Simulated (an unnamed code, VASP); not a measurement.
## Two plane-wave programs on TaSiH4

Contents of INCAR:

```
PREC = Accurate
ENCUT = 600
EDIFF = 1E-6
ISMEAR = 0
SIGMA = 0.1
LREAL = False
LASPH = True
NELM = 60
ALGO = Normal
ISIF = 3
LWAVE = False
LCHARG = False
GGA = PE
IBRION = 2
NSW = 90
EDIFFG = -0.04
```

The input KPOINTS:

```
regular mesh
0
Gamma
  6 6 4
```

File POSCAR:

```
TaSiH4
1.0
    3.0786024500      0.0000000000      0.0000000000
    0.0000000000      3.4373116500      0.0000000000
    0.0000000000      0.0000000000      5.3335957600
Ta Si H
1 1 4
Direct
    0.5000000000      0.0000000000      0.5000000000
    0.0000000000      0.0000000000      0.0000000000
    0.0000000000      0.5000000000      0.6684151300
    0.5000000000      0.5000000000      0.1651348500
    0.5000000000      0.5000000000      0.8348651500
    0.0000000000      0.5000000000      0.3315848700
```

Input for the unnamed code:

```yaml
crystal:
  lattice:
    - [3.07860245, 0.0, 0.0]
    - [0.0, 3.43731165, 0.0]
    - [0.0, 0.0, 5.33359576]
  atoms:
    - { symbol: Ta, position: [0.5, 0.0, 0.5] }
    - { symbol: Si, position: [0.0, 0.0, 0.0] }
    - { symbol: H, position: [0.0, 0.5, 0.66841513] }
    - { symbol: H, position: [0.5, 0.5, 0.16513485] }
    - { symbol: H, position: [0.5, 0.5, 0.83486515] }
    - { symbol: H, position: [0.0, 0.5, 0.33158487] }
basis:
  ecutwfc: 420
kpoints:
  mp_grid: { grid: [6, 6, 4] }
hamiltonian:
  xc: pbe
scf:
  occupations: { method: gaussian, width: 0.1 }
  lower_state_search: "off"
output:
  forces: true
  stress: true
  eigenvalues: true
relax:
  adjacent_minimum: "off"
  f_tol: 0.04
  max_steps: 70
  cell: { stress_tol: 0.4 }
```

Change from the starting cell: species swapped into the HfZrB4 type (Pmmm, No. 47).

Alike in both runs: task relaxation of cell and atoms; functional PBE; k mesh 6 × 6 × 4; occupations gaussian, width 0.1 eV; no spin polarisation.

```csv
,VASP,unnamed code
version,VASP 6.6.1,unnamed code
potentials or method,"VASP PAW PBE potentials, release 64 (Ta_pv, Si, H), cutoff 600 eV","scalar-relativistic, plane waves, PAW"
valence electrons in the cell,19,21
```

The unnamed code gave:

| Item | Value |
| --- | --- |
| gap on the k mesh at the Fermi level, each at its own relaxed structure (eV) | none |
| relaxed volume (Å³/atom) | 7.67 |
| relaxed cell length with the largest relative difference (Å) | 3.034 |

Estimate VASP's values.

gap on the k mesh at the Fermi level, each at its own relaxed structure (eV): none; relaxed volume (Å³/atom): 7.68; relaxed cell length with the largest relative difference (Å): 3.038.

A gap of «none» marks a metal or a gap that the smearing closes. VASP's potentials hold 19 valence electrons a cell and the unnamed code's 21, so a difference there can come from the potentials and not from the codes.

Neither program's run includes spin-orbit coupling. Noted on VASP's run: the volume moved by over 15 %.

Wall times: PBE cell relaxation in the unnamed code, 25 s on one thread of Arm Neoverse V2. Each time covers all that its run computed. The hosts were shared, and the unnamed code was a development build.
